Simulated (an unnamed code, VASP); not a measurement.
## One calculation of Ir4Pt3, two programs

INCAR

```
  ALGO = Normal
  EDIFF = 1E-7
  EDIFFG = -0.001
  ENCUT = 500
  GGA = PE
  GGA_COMPAT = False
  IBRION = 2
  ISIF = 3
  ISMEAR = 0
  LASPH = True
  LCHARG = False
  LREAL = False
  LWAVE = False
  NELM = 120
  NELMIN = 4
  NSW = 80
  PREC = Accurate
  SIGMA = 0.1
```

File KPOINTS:

```
k-points
0
Gamma
  12 12 2
```

File POSCAR:

```
Ir4Pt3
1.0
    2.7711205488      0.0000000000      0.0000000000
   -1.3855602744      2.3998607922      0.0000000000
    0.0000000000      0.0000000000     15.8070277247
Ir Pt
4 3
Direct
    0.3333333333      0.6666666667      0.3590040633
    0.6666666667      0.3333333333      0.6409959367
    0.6666666667      0.3333333333      0.9322028965
    0.3333333333      0.6666666667      0.0677971035
    0.0000000000      0.0000000000      0.2130211048
    0.0000000000      0.0000000000      0.7869788952
    0.0000000000      0.0000000000      0.5000000000
```

Input for the unnamed code:

```yaml
crystal:
  lattice:
    - [2.7711205488, 0.0, 0.0]
    - [-1.3855602744, 2.3998607922, 0.0]
    - [0.0, 0.0, 15.8070277247]
  atoms:
    - { symbol: Ir, position: [0.3333333333, 0.6666666667, 0.3590040633] }
    - { symbol: Ir, position: [0.6666666667, 0.3333333333, 0.6409959367] }
    - { symbol: Ir, position: [0.6666666667, 0.3333333333, 0.9322028965] }
    - { symbol: Ir, position: [0.3333333333, 0.6666666667, 0.0677971035] }
    - { symbol: Pt, position: [0.0, 0.0, 0.2130211048] }
    - { symbol: Pt, position: [0.0, 0.0, 0.7869788952] }
    - { symbol: Pt, position: [0.0, 0.0, 0.5] }
basis:
  ecutwfc: 420
kpoints:
  mp_grid: { grid: [12, 12, 2] }
hamiltonian:
  xc: pbe
scf:
  occupations: { method: gaussian, width: 0.1 }
output:
  forces: true
  stress: true
  eigenvalues: true
relax:
  adjacent_minimum: "off"
  f_tol: 0.001
  max_steps: 60
  cell: { stress_tol: 0.01 }
```

Alike in both runs: task relaxation of cell and atoms; functional PBE; k mesh 12 × 12 × 2; occupations gaussian, width 0.1 eV; no spin polarisation.

|  | VASP | unnamed code |
| --- | --- | --- |
| version | VASP 6.6.1 | unnamed code |
| potentials or method | VASP PAW PBE potentials, release 64 (Ir, Pt), cutoff 500 eV | scalar-relativistic, plane waves, PAW |
| valence electrons in the cell | 66 | 122 |

```csv
,VASP,unnamed code,unnamed code less VASP
"gap on the k mesh at the Fermi level, each at its own relaxed structure (eV)",none,none,-
relaxed volume (Å³/atom),15.01,15.02,+0.003
relaxed length of the cell vector where the two differ most in proportion (Å),2.771,2.771,+0.0002
```

A gap of «none» marks a metal or a gap that the smearing closes. VASP's potentials hold 66 valence electrons a cell and the unnamed code's 122, so a difference there can come from the potentials and not from the codes.

Neither program's run includes spin-orbit coupling.

Cost of the runs:

|  | unnamed code | VASP |
| --- | --- | --- |
| wall time | 14 s | not given |
| run on | 3 threads | 1 core |
| processor | Arm Neoverse V2 | Intel Xeon 6975P-C (Granite Rapids) |
| launch command | `dft run input.yaml --threads 3 --pin off --max-ram 7680MiB --backend cpu --events-out ev --progress --plain --runs-dir out` | `mpirun -np 1 vasp_std > vasp.out` |

Each time is that of a single run on a shared host, so it is rough. The unnamed code's time covers its whole relaxation, of 2 steps. The unnamed code was a development build. These times show the scale of the cost.
